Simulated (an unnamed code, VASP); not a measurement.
# InAs in VASP and in the unnamed code

POSCAR

```
InAs
1.0
    0.0000000000      3.0545915928      3.0545915928
    3.0545915928      0.0000000000      3.0545915928
    3.0545915928      3.0545915928      0.0000000000
In As
1 1
Direct
    0.0000000000      0.0000000000      0.0000000000
    0.2500000000      0.2500000000      0.2500000000
```

The input INCAR.step1:

```
SYSTEM = InAs
  PREC = Accurate
  ENCUT = 520
  EDIFF = 1E-5
  ISMEAR = -1
  SIGMA = 0.02
  LREAL = .False.
  LASPH = .True.
  NELM = 100
  ALGO = Normal
  ISIF = 2
  LWAVE = .True.
  LCHARG = .False.
  GGA = PE
  NBANDS = 16
```

INCAR.step2

```
SYSTEM = InAs
  PREC = Accurate
  ENCUT = 520
  EDIFF = 1E-6
  ISMEAR = -1
  SIGMA = 0.02
  LREAL = .False.
  LASPH = .True.
  NELM = 100
  ALGO = Normal
  ISIF = 2
  LWAVE = .False.
  LCHARG = .False.
  GGA = PE
  LHFCALC = .True.
  HFSCREEN = 0.2079
  PRECFOCK = Normal
  ISTART = 1
  NBANDS = 16
```

The input KPOINTS:

```
regular mesh
0
Gamma
  4 4 4
  0 0 0
```

Input for the unnamed code:

```yaml
crystal:
  lattice:
    - [0.0, 3.0545915928, 3.0545915928]
    - [3.0545915928, 0.0, 3.0545915928]
    - [3.0545915928, 3.0545915928, 0.0]
  atoms:
    - { symbol: In, position: [0.0, 0.0, 0.0] }
    - { symbol: As, position: [0.25, 0.25, 0.25] }
kpoints:
  mp_grid: { grid: [4, 4, 4] }
hamiltonian:
  xc: hse06
scf:
  occupations: { method: fermi_dirac, width: 0.02 }
  n_extra_bands: 4
output:
  forces: true
  stress: true
  eigenvalues: true
  write_density: true
  write_potential: true
  elf: true
  volumetric_format: npy
```

Alike in both runs: task single point; functional HSE06; k mesh 4 × 4 × 4; occupations fermi-dirac, width 0.02 eV; no spin polarisation.

|  | VASP | unnamed code |
| --- | --- | --- |
| version | VASP 6.6.1 | unnamed code |
| potentials or method | VASP PAW PBE potentials, release 64 (In_d, As) | plane waves, PAW |
| plane-wave cutoff (eV) | 520 | 420 |
| valence electrons in the cell | 18 | 28 |

The unnamed code gave:

```
pressure (GPa) : 0.1
```

Which values does VASP return?

Pressure (GPa): -0.1.

With one functional, cell and mesh, what is left measures potentials, basis and numerics. VASP's potentials hold 18 valence electrons a cell and the unnamed code's 28, so a difference there can come from the potentials and not from the codes. The unnamed code's warnings: stress exchange threshold loose, stress scf threshold loose.

The k mesh is coarse, so the values compare programs but aren't converged.

Time and hardware:

|  | VASP | unnamed code |
| --- | --- | --- |
| wall time | not given | 22 s |
| run on | 1 core | 4 threads |
| processor | Intel Xeon Platinum 8488C (Sapphire Rapids) | not recorded |
| launch command | `mpirun -np 1 vasp_std > vasp.out` | `dft run input.yaml --threads 4 --pin off --max-ram 3686MiB --backend cpu --events-out ev --progress --plain --runs-dir out` |

Each time is that of a single run on a host shared with other jobs, which can slow it. A time includes anything else that the run computed. The unnamed code was a development build. These times show the scale of the cost.
